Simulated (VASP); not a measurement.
# BF (P6/mmm) in VASP: a series of runs

BF is run at these levels: PBE; tasks: relaxation of cell and atoms.

Program: VASP 6.6.1. These are calculated values, not measurements. Logs are shortened: lines on timing, memory, paths and dates and some standing lists are left out, and cuts for length are marked.

## (1) The cell of the first run

It takes space group P6/mmm (No. 191, hexagonal). The conventional cell has a = 3.435 Å, b = 3.435 Å, c = 3.723 Å, α = 90.00°, β = 90.00°, γ = 120.00°. B (site symmetry 6mm) has 2 F at 0.92 to 0.94 Å within 1.3 Å. F (site symmetry 6/mmm) has 2 B at 0.94 Å within 1.3 Å. F (site symmetry 6/mmm) has 2 B at 0.92 Å within 1.3 Å.

The cell was generated, and may not be a known phase.

## (2) Relaxation of cell and atoms, PBE

INCAR reads:

```
SYSTEM = BF
ALGO     = Normal         ! electronic algorithm
EDIFF    = 1E-7           ! SCF threshold, eV
EDIFFG   = -0.08          ! ionic threshold
ENCUT    = 600            ! plane-wave cutoff, eV
GGA      = PE             ! functional
GGA_COMPAT= .False.      
IBRION   = 2              ! ionic algorithm
ISIF     = 3              ! what is computed and relaxed
ISMEAR   = 0              ! smearing method
LASPH    = .True.         ! aspherical terms in the spheres
LCHARG   = .False.        ! write CHGCAR
LREAL    = .False.        ! projectors in reciprocal space
LWAVE    = .False.        ! write WAVECAR
NELM     = 120            ! most SCF steps
NELMIN   = 4            
NSW      = 36             ! ionic steps
PREC     = Accurate       ! precision mode
SIGMA    = 0.2            ! smearing width, eV
```

KPOINTS reads:

```
k-points
0
Gamma
  7 7 5
  0 0 0
```

POSCAR reads:

```
BF
1.0
    3.4353724200      0.0000000000      0.0000000000
   -1.7176862100      2.9751197800      0.0000000000
    0.0000000000      0.0000000000      3.7234384100
B F
2 2
Direct
    0.0000000000      0.0000000000      0.7516350200
    0.0000000000      0.0000000000      0.2483649800
    0.0000000000      0.0000000000      0.5000000000
    0.0000000000      0.0000000000      0.0000000000
```

Potentials or basis: VASP PAW PBE potentials, release 64 (B, F).

On the command line:

```
$ cat potpaw_PBE.64/B/POTCAR potpaw_PBE.64/F/POTCAR > POTCAR
$ mpirun -np 1 vasp_std > vasp.out
```

OUTCAR:

```text
SYSTEM = BF
   EDIFF = 1E-7
   EDIFFG = -0.08
   ENCUT = 600
   GGA = PE
   IBRION = 2
   ISIF = 3
   ISMEAR = 0
   LASPH = .True.
   LREAL = .False.
   NELM = 120
   NELMIN = 4
   NSW = 36
   PREC = Accurate

 ion  position               nearest neighbor table
   1  0.000  0.000  0.752-   4 0.92   3 0.94   2 1.85   2 1.87
   2  0.000  0.000  0.248-   4 0.92   3 0.94   1 1.85   1 1.87
   3  0.000  0.000  0.500-   1 0.94   2 0.94   4 1.86   4 1.86
   4  0.000  0.000  0.000-   1 0.92   2 0.92   3 1.86   3 1.86

 -----------------------------------------------------------------------------
|                                                                             |
|           W    W    AA    RRRRR   N    N  II  N    N   GGGG   !!!           |
|           W    W   A  A   R    R  NN   N  II  NN   N  G    G  !!!           |
|           W    W  A    A  R    R  N N  N  II  N N  N  G       !!!           |
|           W WW W  AAAAAA  RRRRR   N  N N  II  N  N N  G  GGG   !            |
|           WW  WW  A    A  R   R   N   NN  II  N   NN  G    G                |
|           W    W  A    A  R    R  N    N  II  N    N   GGGG   !!!           |
|                                                                             |
|     The distance between some ions is very small. Please check the          |
|     nearest-neighbor list in the OUTCAR file.                               |
|     I HOPE YOU KNOW WHAT YOU ARE DOING!                                     |
|                                                                             |
 -----------------------------------------------------------------------------

  LATTYP: Found a hexagonal cell.
 ALAT       =     3.4353724200
 C/A-ratio  =     1.0838529146

  Lattice vectors:

 A1 = (   3.4353724200,   0.0000000000,   0.0000000000)
 A2 = (  -1.7176862100,   2.9751197800,   0.0000000000)
 A3 = (   0.0000000000,   0.0000000000,   3.7234384100)

Analysis of symmetry for initial positions (statically):
=====================================================================
 Subroutine PRICEL returns:
 Original cell was already a primitive cell.

 Routine SETGRP: Setting up the symmetry group for a
 hexagonal supercell.

 Subroutine GETGRP returns: Found 24 space group operations
 (whereof 24 operations were pure point group operations)
 out of a pool of 24 trial point group operations.

The static configuration has the point symmetry D_6h.

Analysis of symmetry for dynamics (positions and initial velocities):
=====================================================================
 Subroutine PRICEL returns:
 Original cell was already a primitive cell.

 Routine SETGRP: Setting up the symmetry group for a
 hexagonal supercell.

 Subroutine GETGRP returns: Found 24 space group operations
 (whereof 24 operations were pure point group operations)
 out of a pool of 24 trial point group operations.

The dynamic configuration has the point symmetry D_6h.

 Subroutine INISYM returns: Found 24 space group operations
 (whereof 24 operations are pure point group operations),
 and found     1 'primitive' translations

----------------------------------------------------------------------------------------

                                     Primitive cell

  volume of cell :      38.0559

  direct lattice vectors                    reciprocal lattice vectors
     3.435372420  0.000000000  0.000000000     0.291089255  0.168060460  0.000000000
    -1.717686210  2.975119780  0.000000000     0.000000000  0.336120921  0.000000000
     0.000000000  0.000000000  3.723438410     0.000000000  0.000000000  0.268568965

  length of vectors
     3.435372420  3.435372414  3.723438410     0.336120920  0.336120921  0.268568965

  position of ions in fractional coordinates (direct lattice)
     0.000000000  0.000000000  0.751635020
     0.000000000  0.000000000  0.248364980
     0.000000000  0.000000000  0.500000000
     0.000000000  0.000000000  0.000000000

  ion indices of the primitive-cell ions
   primitive index   ion index
                 1           1
                 2           2
                 3           3
                 4           4

----------------------------------------------------------------------------------------

 KPOINTS: k-points

Automatic generation of k-mesh.
 Grid dimensions read from file:
 generate k-points for:    7    7    5

 Generating k-lattice:

  Cartesian coordinates                     Fractional coordinates (reciprocal lattice)
     0.041584179  0.024008637  0.000000000     0.142857143 -0.000000000  0.000000000
     0.000000000  0.048017274  0.000000000     0.000000000  0.142857143  0.000000000
     0.000000000  0.000000000  0.053713793     0.000000000  0.000000000  0.200000000

  Length of vectors
     0.048017274  0.048017274  0.053713793

  Shift w.r.t. Gamma in fractional coordinates (k-lattice)
     0.000000000  0.000000000  0.000000000

 Subroutine IBZKPT returns following result:
 ===========================================

 Found     24 irreducible k-points:

 Following reciprocal coordinates:
            Coordinates               Weight
  0.000000  0.000000  0.000000      1.000000
  0.142857  0.000000  0.000000      6.000000
  0.285714  0.000000  0.000000      6.000000
  0.428571  0.000000  0.000000      6.000000
  0.142857  0.142857  0.000000      6.000000
  0.285714  0.142857  0.000000     12.000000
[... 16 lines left out ...]
  0.428571  0.142857  0.400000     12.000000
  0.285714  0.285714  0.400000     12.000000
   k-points           NKPTS =     24   k-points in BZ     NKDIM =     24   number of bands    NBANDS=     14
   number of dos      NEDOS =    301   number of ions     NIONS =      4
   total plane-waves  NPLWV =  23520
   dimension x,y,z NGX =    28 NGY =   28 NGZ =   30
   dimension x,y,z NGXF=    56 NGYF=   56 NGZF=   60
   ions per type =               2   2
   NGX,Y,Z   is equivalent  to a cutoff of  13.55, 13.55, 13.39 a.u.
   NGXF,Y,Z  is equivalent  to a cutoff of  27.10, 27.10, 26.79 a.u.
 SYSTEM =  BF
   PREC   = accura    normal or accurate (medium, high low for compatibility)
   ISTART =      0    job   : 0-new  1-cont  2-samecut
   ICHARG =      2    charge: 1-file 2-atom 10-const
   ISPIN  =      1    spin polarized calculation?
   LNONCOLLINEAR =      F non collinear calculations
   LSORBIT =      F    spin-orbit coupling
   LASPH  =      T    aspherical Exc in radial PAW
   ENCUT  =  600.0 eV  44.10 Ry    6.64 a.u.   6.86  6.86  7.44*2*pi/ulx,y,z
   NELM   =    120;   NELMIN=  4; NELMDL= -5     # of ELM steps
   EDIFF  = 0.1E-06   stopping-criterion for ELM
   LREAL  =      F    real-space projection
   EDIFFG = -.8E-01   stopping-criterion for IOM
   NSW    =     36    number of steps for IOM
   IBRION =      2    ionic relax: 0-MD 1-quasi-New 2-CG
   NFREE  =      1    steps in history (QN), initial steepest desc. (CG)
   ISIF   =      3    stress and relaxation
   ISYM   =      2    0-nonsym 1-usesym 2-fastsym
   POTIM  = 0.5000    time-step for ionic-motion
   TEBEG  =    0.0;   TEEND  =   0.0 temperature during run
   PSTRESS=    0.0 pullay stress
   NELECT =      20.0000    total number of electrons
   NUPDOWN=      -1.0000    fix difference up-down
   EMIN   =  10.00;   EMAX   =-10.00  energy-range for DOS
   EFERMI =   0.00;   METHOD = LEGACY
   ISMEAR =     0;   SIGMA  =   0.20  broadening in eV -4-tet -1-fermi 0-gaus
   EFERMI_NEDOS =   21; number of points for ismear=-14 and -15
   IALGO  =     38    algorithm
   IMIX   =      4    mixing-type and parameters
     AMIX     =   0.40;   BMIX     =  1.00
     AMIX_MAG =   1.60;   BMIX_MAG =  1.00
  volume/ion in A,a.u.               =       9.51        64.20
  Fermi-wavevector in a.u.,A,eV,Ry     =   1.321125  2.496565 23.747229  1.745372
  Thomas-Fermi vector in A             =   2.450902
   LORBIT       =      0    0 simple, 1 ext, 2 COOP (PROOUT), +10 PAW based schemes
   GGA     = PE    functional components
   LHFCALC =     F    Hartree Fock is set to
   AEXX    =    0.0000 exact exchange contribution
   IVDW    =     0    specifies the selected vdW correction
   LEPSILON=     F    determine dielectric tensor
   LRPA    =     F    only Hartree local field effects (RPA)
 conjugate gradient relaxation of ions
 non-spin polarized calculation
 Gauss-broadening in eV      SIGMA  =   0.20
  energy-cutoff  :      600.00
  volume of cell :       38.06
 maximum number of plane-waves:      1284
 NGX is ok and might be reduce to    28

--------------------------------------- Ionic step        1  -------------------------------------------

 number of electron      19.9999989 magnetization

 Free energy of the ion-electron system (eV)
  ---------------------------------------------------
  ext. energy  EPLUGINS =         0.00000000
  ---------------------------------------------------
  free energy    TOTEN  =        31.12572863 eV

  energy without entropy =       31.18087423  energy(sigma->0) =       31.15330143

------------------------ aborting loop because EDIFF is reached ----------------------------------------

  FORCE on cell =-STRESS in cart. coord.  units (eV):
  Direction    XX          YY          ZZ          XY          YZ          ZX
  --------------------------------------------------------------------------------------
  -------------------------------------------------------------------------------------
  Total       -0.8495753     -0.8495753    269.5803087      0.0000000      0.0000000      0.0000000
  in kB      -35.7676185    -35.7676183  11349.4886321      0.0000000      0.0000000      0.0000000
  external PRESSURE =    3759.3177984 kB  Pullay stress =       0.0000000 kB
[... 1744 lines left out ...]
 k-point    24 :       0.2857    0.2857    0.4000
  band No.  band energies     occupation
      1     -15.1030      2.00000
      2     -12.5880      2.00000
      3      -1.0543      2.00000
      4      -0.2426      2.00000
      5       1.3511      2.00000
      6       1.8268      2.00000
      7       2.4921      2.00000
      8       4.1319      2.00000
      9       7.7555      2.00000
     10       8.7373      2.00000
     11      11.9780      0.00000
     12      12.9638      0.00000
     13      20.8776      0.00000
     14      22.1274      0.00000

[... ionic steps 4 to 23 ...]

--------------------------------------- Ionic step       24  -------------------------------------------

 number of electron      20.0000059 magnetization

------------------------ aborting loop because EDIFF is reached ----------------------------------------

  FORCE on cell =-STRESS in cart. coord.  units (eV):
  Direction    XX          YY          ZZ          XY          YZ          ZX
  --------------------------------------------------------------------------------------
  -------------------------------------------------------------------------------------
  Total        0.0315313      0.0315313      0.4629686      0.0000000      0.0000000      0.0000000
  in kB        1.9253757      1.9253757     28.2699091      0.0000000      0.0000000      0.0000000
  external PRESSURE =      10.7068868 kB  Pullay stress =       0.0000000 kB
[... 61 lines left out ...]
  energy  without entropy=      -16.7298687931  energy(sigma->0) =      -16.73034180

--------------------------------------- Ionic step       26  -------------------------------------------

 number of electron      20.0000054 magnetization

 Free energy of the ion-electron system (eV)
  ---------------------------------------------------
  ext. energy  EPLUGINS =         0.00000000
  ---------------------------------------------------
  free energy    TOTEN  =       -16.73242871 eV

  energy without entropy =      -16.73119466  energy(sigma->0) =      -16.73181168

 E-fermi :   6.9744     XC(G=0): -12.4963

 val. band max:        6.7254581040   @ k =   0.2857   0.2857   0.0000
 cond. band min:       7.2220968286   @ k =   0.2857   0.2857   0.0000
 fundamental gap:      0.4966387246
 Fermi energy:         6.9743743780

 k-point     1 :       0.0000    0.0000    0.0000
  band No.  band energies     occupation
      1     -21.3600      2.00000
      2     -21.2065      2.00000
      3      -8.2939      2.00000
      4      -5.4680      2.00000
      5      -0.5644      2.00000
      6       2.5578      2.00000
      7       2.5578      2.00000
      8       2.7558      2.00000
      9       2.7558      2.00000
     10       6.1598      2.00000
     11      12.7164      0.00000
     12      18.0695      0.00000
[... 422 lines left out ...]
  FREE ENERGIE OF THE ION-ELECTRON SYSTEM (eV)
  ---------------------------------------------------
  free  energy   TOTEN  =       -16.7324287061 eV

  energy  without entropy=      -16.7311946631  energy(sigma->0) =      -16.73181168

 reached required accuracy - stopping structural energy minimisation
```

It took 6 min on 1 thread of Intel Xeon (Emerald Rapids), shared host; peak memory 0.16 GiB.

What came out:

```yaml
Free_energy: -16.7324 eV
Relaxed_volume: 6.57 Å³/atom
Relaxed_cell: a = 2.240 Å, b = 2.240 Å, c = 6.051 Å, α = 90.00°, β = 90.00°, γ = 120.00°
Space_group_after_relaxing_to_0.1_Å: P6/mmm (No. 191)
Pressure_after_relaxing: 0.0 GPa
Largest_force_after_relaxing: 0.007 eV/Å
Band_gap_on_the_k_mesh: 0.50 eV
```

Forces in eV/Å, atoms in the order of the input:
```
B    0.000  0.000 -0.007
B    0.000  0.000  0.007
F    0.000  0.000  0.000
F    0.000  0.000  0.000
```

Final structure:
```
B F
1.0
     2.23973    0.00000    0.00000
    -1.11986    1.93966    0.00000
     0.00000    0.00000    6.05090
B F
2 2
Cartesian
  0.0000 0.0000 4.5383
  0.0000 0.0000 1.5126
  0.0000 0.0000 3.0255
  0.0000 0.0000 0.0000
```

Levels at points of the mesh, in eV from the valence-band top:
| k point | band 6 | band 7 | band 8 | band 9 | band 10 | band 11 | band 12 | band 13 | band 14 |
| --- | --- | --- | --- | --- | --- | --- | --- | --- | --- |
| (0.00, 0.00, 0.00) | -4.17 | -4.17 | -3.97 | -3.97 | -0.57 | 5.99 | 11.34 | 11.34 | 12.58 |

Caveat: the volume moved by over 15 % at a fixed basis, so the end points are rough. A k mesh can miss the band edges.

## (3) Relaxation of cell and atoms, PBE

This run uses another cell than the first one, of 9.95 Å³/atom.

INCAR reads:

```
PREC = Accurate ; ENCUT = 600
EDIFF = 1E-7 ; ISMEAR = 0
SIGMA = 0.2 ; LREAL = False
LASPH = True ; NELM = 120
ALGO = Normal ; ISIF = 3
LWAVE = False ; LCHARG = False
GGA = PE ; IBRION = 2
NSW = 36 ; EDIFFG = -0.08
GGA_COMPAT = False ; NELMIN = 4
```

KPOINTS reads:

```
Automatic mesh
0
Gamma
  6 6 5
```

POSCAR reads:

```
BF
1.0
    3.4983252200      0.0000000000      0.0000000000
   -1.7491626100      3.0296385100      0.0000000000
    0.0000000000      0.0000000000      3.7549435100
B F
2 2
Direct
    0.3333333300      0.6666666700      0.0000000000
    0.6666666700      0.3333333300      0.0000000000
    0.0000000000      0.0000000000      0.0000000000
    0.0000000000      0.0000000000      0.5000000000
```

Potentials or basis: VASP PAW PBE potentials, release 64 (B, F).

On the command line:

```
$ cat potpaw_PBE.64/B/POTCAR potpaw_PBE.64/F/POTCAR > POTCAR
$ mpirun -np 1 vasp_std > vasp.out
```

Wall time 51 s (1 thread of Intel Xeon 8481C, shared host); peak memory 0.16 GiB.

The run converged. Its results:

- Free energy: -12.2827 eV
- Relaxed volume: 12.74 Å³/atom
- Relaxed cell: a = 3.586 Å, b = 3.586 Å, c = 4.576 Å, α = 90.00°, β = 90.00°, γ = 120.00°
- Space group after relaxing (to 0.1 Å): P6/mmm (No. 191)
- Energy gained by relaxing: 280.4 meV/atom
- Ionic steps: 5
- Pressure after relaxing: -0.4 GPa
- Band gap on the k mesh: zero (bands 10 and 11 overlap by 0.44 eV)

Stress tensor (GPa, compression positive):
```
-0.32  0.00  0.00
 0.00 -0.32  0.00
 0.00  0.00 -0.43
```

The path:
| step | energy change (eV) | largest force (eV/Å) | pressure (GPa) | volume (Å³) |
| --- | --- | --- | --- | --- |
| 1 | 0.0000 | 0.0000 | 23.33 | 39.80 |
| 2 | -0.9921 | 0.0000 | 1.82 | 48.60 |
| 3 | -1.0556 | 0.0000 | -2.06 | 51.46 |
| 4 | -1.0577 | 0.0000 | -3.03 | 52.27 |
| 5 | -1.1217 | 0.0000 | -0.36 | 50.96 |

Final structure:
```xyz
4
Lattice="3.5858 0.0000 0.0000 -1.7929 3.1054 0.0000 0.0000 0.0000 4.5764" Properties=species:S:1:pos:R:3 pbc="T T T"
B     0.0000    2.0703    4.5764
B     1.7929    1.0351    0.0000
F     0.0000    0.0000    4.5764
F    -1.7929    3.1054    2.2882
```

Levels at points of the mesh, in eV from the Fermi level:
| k point | band 8 | band 9 | band 10 | band 11 | band 12 | band 13 |
| --- | --- | --- | --- | --- | --- | --- |
| (0.00, 0.00, 0.00) | -0.63 | -0.46 | -0.46 | -0.10 | 1.26 | 3.72 |
| (0.50, 0.00, 0.00) | -0.76 | -0.26 | 0.00 | 1.29 | 2.03 | 3.81 |

Caveat: the volume moved by over 15 % at a fixed basis, so the end points are rough.
